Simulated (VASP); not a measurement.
Wanted: the native input for a VASP 6.6.1 run.

* Task: single point
* Functional: PBE
* Potentials or basis: VASP PAW PBE potentials, release 64 (Bi_d)
* Cutoff: 520 eV
* k mesh: 4 × 4 × 1
* Occupations: gaussian, width 0.01 eV
* Spin: no spin polarisation
* Dipole correction: yes
* Further INCAR settings: ALGO = Normal; EDIFF = 1e-06; NBANDS = 38

The structure of Bi lies in POSCAR:

```
Bi
1.0
    5.1182504689      0.0000000000      0.0000000000
    0.0000000000      4.5196968759      0.0000000000
    0.0000000000      0.0000000000     29.3597916812
Bi
4
Direct
    0.0480844891      0.0000000000      0.3738669590
    0.4519155109      0.5000000000      0.3738669590
    0.5480844891      0.5000000000      0.2732765973
    0.9519155109      0.0000000000      0.2732765973
```

One way to write it, as run:

INCAR

```
SYSTEM = Bi
PREC = Accurate
ENCUT = 520
EDIFF = 1E-6
ISMEAR = 0
SIGMA = 0.01
LREAL = .FALSE.
LASPH = .TRUE.
NELM = 100
ALGO = Normal
ISIF = 2
LWAVE = .FALSE.
LCHARG = .TRUE.
LDIPOL = .TRUE.
IDIPOL = 3
DIPOL = 0.5 0.5 0.324
GGA = PE
LELF = .TRUE.
LVHAR = .TRUE.
LVACPOTAV = .TRUE.
NBANDS = 38
```

KPOINTS

```
Automatic mesh
0
G
  4 4 1
  0 0 0
```

Potentials or basis: VASP PAW PBE potentials, release 64 (Bi_d).

The run is started by

```console
$ cat potpaw_PBE.64/Bi_d/POTCAR > POTCAR
$ mpirun -np 1 vasp_std > vasp.out
```

It gave:

```json
{"Largest force": "0.167 eV/Å"}
```

Wall time 4 min on 1 thread of Intel(R) Xeon(R) 6975P-C (Granite Rapids), on a shared host, peak memory 0.68 GiB.
